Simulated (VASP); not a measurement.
# Mg3TiCu4 in VASP: a series of runs, part 2 of 2

VASP 6.6.1.

## 4. Single point, PBE (13.64 Å³/atom)

This run uses another cell than the first one, of 13.64 Å³/atom.

Input file INCAR:

```
SYSTEM = Mg3TiCu4
  ALGO = Fast
  EDIFF = 1E-7
  ENCUT = 520
  GGA = PE
  ISIF = 2
  ISMEAR = 0
  LASPH = .True.
  LCHARG = .True.
  LELF = .True.
  LREAL = .False.
  LVHAR = .True.
  LWAVE = .False.
  NBANDS = 41
  NELM = 60
  PREC = Accurate
  SIGMA = 0.1
```

Input file KPOINTS:

```
k-points
0
Gamma
  6 6 10
  0 0 0
```

Input file POSCAR:

```
Mg3TiCu4
1.0
    6.0901967492      0.0000000000      0.0000000000
    0.0000000000      6.0901967492      0.0000000000
    0.0000000000      0.0000000000      2.9421998799
Mg Ti Cu
3 1 4
Direct
    0.0000000000      0.0000000000      0.5000000000
    0.5000000000      0.0000000000      0.5000000000
    0.0000000000      0.5000000000      0.5000000000
    0.5000000000      0.5000000000      0.5000000000
    0.7438389921      0.7438389921      0.0000000000
    0.2561610079      0.2561610079      0.0000000000
    0.2561610079      0.7438389921      0.0000000000
    0.7438389921      0.2561610079      0.0000000000
```

Potentials or basis: VASP PAW PBE potentials, release 64 (Mg, Ti_sv, Cu).

Run with:

```console
$ cat potpaw_PBE.64/Mg/POTCAR potpaw_PBE.64/Ti_sv/POTCAR potpaw_PBE.64/Cu/POTCAR > POTCAR
$ mpirun -np 1 vasp_std > vasp.out
```

OUTCAR:

```text
SYSTEM = Mg3TiCu4
   EDIFF = 1E-7
   ENCUT = 520
   GGA = PE
   ISIF = 2
   ISMEAR = 0
   LASPH = .True.
   LREAL = .False.
   NELM = 60
   PREC = Accurate

 ion  position               nearest neighbor table
   1  0.000  0.000  0.500-   5 2.65   6 2.65   7 2.65   8 2.65   5 2.65   6 2.65   7 2.65   8 2.65
                             2 3.05   3 3.05   3 3.05   2 3.05
   2  0.500  0.000  0.500-   5 2.61   6 2.61   7 2.61   8 2.61   5 2.61   6 2.61   7 2.61   8 2.61
                             1 3.05   4 3.05   4 3.05   1 3.05
   3  0.000  0.500  0.500-   5 2.61   6 2.61   7 2.61   8 2.61   5 2.61   6 2.61   7 2.61   8 2.61
                             1 3.05   4 3.05   1 3.05   4 3.05
[... 1281 lines left out ...]
  external PRESSURE =     131.4284671 kB  Pullay stress =       0.0000000 kB

 VOLUME and BASIS-vectors are now :
 -----------------------------------------------------------------------------
  energy-cutoff  :      520.00
  volume of cell :      109.13
      direct lattice vectors                 reciprocal lattice vectors
     6.090196749  0.000000000  0.000000000     0.164198308  0.000000000  0.000000000
     0.000000000  6.090196749  0.000000000     0.000000000  0.164198308  0.000000000
     0.000000000  0.000000000  2.942199880     0.000000000  0.000000000  0.339881735

 POSITION                                       TOTAL-FORCE (eV/Angst)
 -----------------------------------------------------------------------------------
      0.00000      0.00000      1.47110         0.000000      0.000000     -0.000000
      3.04510      0.00000      1.47110         0.000000      0.000000     -0.000000
      0.00000      3.04510      1.47110         0.000000      0.000000     -0.000000
      3.04510      3.04510      1.47110         0.000000      0.000000     -0.000000
      4.53013      4.53013      0.00000         0.010874      0.010874      0.000000
      1.56007      1.56007      0.00000        -0.010874     -0.010874     -0.000000
      1.56007      4.53013      0.00000        -0.010874      0.010874     -0.000000
      4.53013      1.56007      0.00000         0.010874     -0.010874      0.000000
 -----------------------------------------------------------------------------------
    total drift:                                0.000000      0.000000      0.000000

  FREE ENERGIE OF THE ION-ELECTRON SYSTEM (eV)
  ---------------------------------------------------
  free  energy   TOTEN  =       -27.4516544781 eV

  energy  without entropy=      -27.4318043751  energy(sigma->0) =      -27.44172943
```

OSZICAR:

```text
N       E                     dE             d eps       ncg     rms          rms(c)
DAV:   1     0.555783468543E+03    0.55578E+03   -0.26967E+04  4920   0.208E+03
DAV:   2     0.318247344105E+02   -0.52396E+03   -0.50716E+03  4920   0.446E+02
DAV:   3    -0.293485883679E+02   -0.61173E+02   -0.56779E+02  6682   0.178E+02
[... 26 lines left out ...]
RMM:  30    -0.274516541934E+02   -0.12969E-06   -0.17596E-06  4470   0.416E-03    0.700E-04
RMM:  31    -0.274516542850E+02   -0.91635E-07   -0.13810E-06  4282   0.400E-03    0.435E-04
RMM:  32    -0.274516543631E+02   -0.78128E-07   -0.12070E-06  3990   0.382E-03    0.433E-04
RMM:  33    -0.274516544227E+02   -0.59593E-07   -0.10417E-06  4026   0.383E-03    0.424E-04
RMM:  34    -0.274516544781E+02   -0.55356E-07   -0.96647E-07  3880   0.355E-03
   1 F= -.27451654E+02 E0= -.27441729E+02  d E =-.198501E-01
```

Run time: 4.5 min. Hardware: 1 thread of Intel Xeon 6975P-C (Granite Rapids), shared host; peak memory 0.39 GiB.

Results:

- Free energy: -27.4517 eV
- Pressure: 13.1 GPa
- Largest force: 0.015 eV/Å
- Band gap on the k mesh: zero (bands 31 and 32 overlap by 1.57 eV)

Forces on the atoms (eV/Å):
```
Mg   0.000  0.000  0.000
Mg   0.000  0.000  0.000
Mg   0.000  0.000  0.000
Ti   0.000  0.000  0.000
Cu   0.011  0.011  0.000
Cu  -0.011 -0.011  0.000
Cu  -0.011  0.011  0.000
Cu   0.011 -0.011  0.000
```

Levels at points of the mesh, in eV from the Fermi level:
```csv
k point,band 28,band 29,band 30,band 31,band 32,band 33,band 34,band 35
"(0.00, 0.00, 0.00)",-2.23,-2.23,-1.02,-1.01,-1.01,0.16,1.56,1.91
"(0.50, 0.00, 0.00)",-2.38,-2.24,-2.05,-0.32,0.56,0.82,1.52,1.88
"(0.50, 0.50, 0.00)",-3.12,-0.44,-0.12,-0.09,1.48,1.81,1.81,1.91
"(0.00, 0.00, 0.50)",-1.24,-1.16,-0.80,-0.80,-0.34,-0.15,0.85,1.20
"(0.50, 0.00, 0.50)",-1.79,-1.21,-1.08,-0.99,0.54,0.63,0.88,0.91
"(0.50, 0.50, 0.50)",-1.63,-1.43,-1.22,-1.14,-1.14,0.90,0.90,0.96
```

Caveat: the cell stands under pressure.

## 5. Single point, PBE

Input file INCAR:

```
SYSTEM = Mg3TiCu4
PREC = Accurate
ENCUT = 520
EDIFF = 1E-6
ISMEAR = 0
SIGMA = 0.1
LREAL = .False.
LASPH = .True.
NELM = 80
ALGO = Fast
ISIF = 2
LWAVE = .False.
LCHARG = .True.
GGA = PE
LELF = .True.
LVHAR = .True.
NBANDS = 41
```

Input file KPOINTS:

```
Automatic mesh
0
Gamma
  6 6 10
  0 0 0
```

Input file POSCAR:

```
Mg3TiCu4
1.0
    6.3389237086      0.0000000000      0.0000000000
    0.0000000000      6.3389237086      0.0000000000
    0.0000000000      0.0000000000      3.0861789001
Mg Ti Cu
3 1 4
Direct
    0.0000000000      0.0000000000      0.5000000000
    0.5000000000      0.0000000000      0.5000000000
    0.0000000000      0.5000000000      0.5000000000
    0.5000000000      0.5000000000      0.5000000000
    0.7358894404      0.7358894404      0.0000000000
    0.2641105596      0.2641105596      0.0000000000
    0.2641105596      0.7358894404      0.0000000000
    0.7358894404      0.2641105596      0.0000000000
```

Run with:

```console
$ cat potpaw_PBE.64/Mg/POTCAR potpaw_PBE.64/Ti_sv/POTCAR potpaw_PBE.64/Cu/POTCAR > POTCAR
$ mpirun -np 1 vasp_std > vasp.out
```

Run time: 3.9 min. Hardware: 1 thread of Intel Xeon 6975P-C (Granite Rapids), shared host; peak memory 0.41 GiB.

It converged, with:

| Property | Result |
| --- | --- |
| Free energy | -27.9984 eV |
| Pressure | 0.1 GPa |
| Largest force | 0.021 eV/Å |
| Band gap on the k mesh | zero (bands 31 and 32 overlap by 1.44 eV) |

Forces on the atoms (eV/Å):
```
Mg   0.000  0.000  0.000
Mg   0.000  0.000  0.000
Mg   0.000  0.000  0.000
Ti   0.000  0.000  0.000
Cu   0.015  0.015  0.000
Cu  -0.015 -0.015  0.000
Cu  -0.015  0.015  0.000
Cu   0.015 -0.015  0.000
```

Levels at points of the mesh, in eV from the Fermi level:
```csv
k point,band 28,band 29,band 30,band 31,band 32,band 33,band 34,band 35
"(0.00, 0.00, 0.00)",-2.10,-2.10,-0.92,-0.81,-0.81,0.29,1.42,1.63
"(0.50, 0.00, 0.00)",-2.11,-2.07,-1.97,-0.29,0.59,0.83,1.49,1.61
"(0.50, 0.50, 0.00)",-2.82,-0.47,-0.02,0.00,1.63,1.64,1.64,1.69
"(0.00, 0.00, 0.50)",-1.19,-0.96,-0.64,-0.64,-0.33,-0.10,0.77,1.21
"(0.50, 0.00, 0.50)",-1.79,-1.18,-0.83,-0.81,0.52,0.53,0.83,0.84
"(0.50, 0.50, 0.50)",-1.52,-1.40,-1.37,-1.05,-1.05,0.86,0.86,0.89
```

## 6. Single point, PBE

This run uses another cell than the first one, of 15.53 Å³/atom.

Input file INCAR:

```
SYSTEM = Mg3TiCu4
PREC = Accurate
ENCUT = 520
EDIFF = 1E-6
ISMEAR = 0
SIGMA = 0.2
LREAL = .FALSE.
LASPH = .TRUE.
NELM = 60
ALGO = Fast
ISIF = 2
LWAVE = .FALSE.
LCHARG = .FALSE.
GGA = PE
NBANDS = 41
```

Input file KPOINTS:

```
regular mesh
0
G
  8 4 4
  0 0 0
```

Input file POSCAR:

```
Mg3TiCu4
1.0
    0.0004912123      0.0007183866      3.1535815320
    6.2765719026      0.0001521450     -0.0007897328
    0.0001537762      6.2767419789     -0.0011250511
Mg Ti Cu
3 1 4
Direct
    0.5000315412     -0.0000321542     -0.0000092444
    0.4999991000      0.5000722093      0.0000105726
    0.4999880665      1.0000367636      0.5000256453
    0.5000044878      0.4999408071      0.4999775016
   -0.0000200680      0.7347720581      0.7347074301
   -0.0000006236      0.2651523790      0.2650963318
   -0.0000077808      0.2652190939      0.7349122842
    0.0000052768      0.7348388432      0.2652794789
```

Potentials or basis: VASP PAW PBE potentials, release 64 (Mg, Ti_sv, Cu).

Run with:

```console
$ cat potpaw_PBE.64/Mg/POTCAR potpaw_PBE.64/Ti_sv/POTCAR potpaw_PBE.64/Cu/POTCAR > POTCAR
$ mpirun -np 1 vasp_std > vasp.out
```

Wall time 4.2 min (1 thread of Intel Xeon 6975P-C (Granite Rapids), shared host); peak memory 0.45 GiB.

It converged, with:

```yaml
Free_energy: -28.0308 eV
Pressure: 0.0 GPa
Largest_force: 0.024 eV/Å
Band_gap_on_the_k_mesh: zero (bands 31 and 32 overlap by 1.43 eV)
```

Forces on the atoms (eV/Å):
```
Mg   0.000  0.000  0.000
Mg   0.000  0.000  0.000
Mg   0.000  0.000  0.000
Ti   0.000  0.000  0.000
Cu   0.017  0.017  0.000
Cu  -0.016 -0.016  0.000
Cu  -0.017  0.016  0.000
Cu   0.016 -0.017  0.000
```

Stress tensor (GPa, compression positive):
```
 0.01  0.00  0.00
 0.00  0.01  0.00
 0.00  0.00 -0.16
```

Levels at points of the mesh, in eV from the Fermi level:
```tsv
k point	band 27	band 28	band 29	band 30	band 31	band 32	band 33	band 34	band 35	band 36
(0.00, 0.00, 0.00)	-2.47	-2.02	-2.02	-0.78	-0.64	-0.64	0.39	1.44	1.53	1.53
(0.50, 0.00, 0.00)	-1.21	-1.21	-0.97	-0.67	-0.67	-0.39	-0.12	0.72	1.21	1.21
(0.00, 0.50, 0.00)	-2.39	-1.99	-1.98	-1.87	-0.21	0.69	0.93	1.50	1.56	1.72
(0.50, 0.50, 0.00)	-2.00	-1.91	-1.20	-0.84	-0.80	0.49	0.51	0.79	0.80	1.92
(0.00, 0.00, 0.50)	-2.39	-1.99	-1.98	-1.87	-0.21	0.69	0.93	1.50	1.56	1.72
(0.50, 0.00, 0.50)	-2.00	-1.91	-1.20	-0.84	-0.80	0.49	0.51	0.79	0.80	1.92
(0.00, 0.50, 0.50)	-2.87	-2.81	-0.42	0.08	0.12	1.53	1.53	1.85	1.89	1.89
(0.50, 0.50, 0.50)	-1.89	-1.61	-1.53	-1.45	-1.08	-1.08	0.85	0.92	0.92	1.88
```

## 7. Summary

```csv
cell,k mesh,smearing,gap on the mesh (eV),pressure (GPa),largest force (eV/Å)
"a = 5.906, b = 5.906, c = 3.554 Å, 8 atoms, atomic positions A",4 × 4 × 3,gaussian 0.2 eV,none,0.5,0.01
"a = 3.086, b = 6.339, c = 6.339 Å, 8 atoms, atomic positions B",8 × 4 × 4,gaussian 0.2 eV,none,0.2,0.01
"a = 6.090, b = 6.090, c = 2.942 Å, 8 atoms, atomic positions C",6 × 6 × 10,gaussian 0.1 eV,none,13.1,0.02
"a = 6.339, b = 6.339, c = 3.086 Å, 8 atoms, atomic positions B",6 × 6 × 10,gaussian 0.1 eV,none,0.1,0.02
"a = 3.154, b = 6.277, c = 6.277 Å, 8 atoms, atomic positions D",8 × 4 × 4,gaussian 0.2 eV,none,0.0,0.02
```

Alike in all rows: task single point; level PBE; potentials or basis VASP PAW PBE potentials, release 64 (Mg, Ti_sv, Cu); no spin polarisation; cutoff (eV) 520.

Caveats: some runs use coarse meshes; the cell stands under pressure (at least some runs).

Total energies depend on the potentials used, so only differences within one code and one set of settings carry meaning.
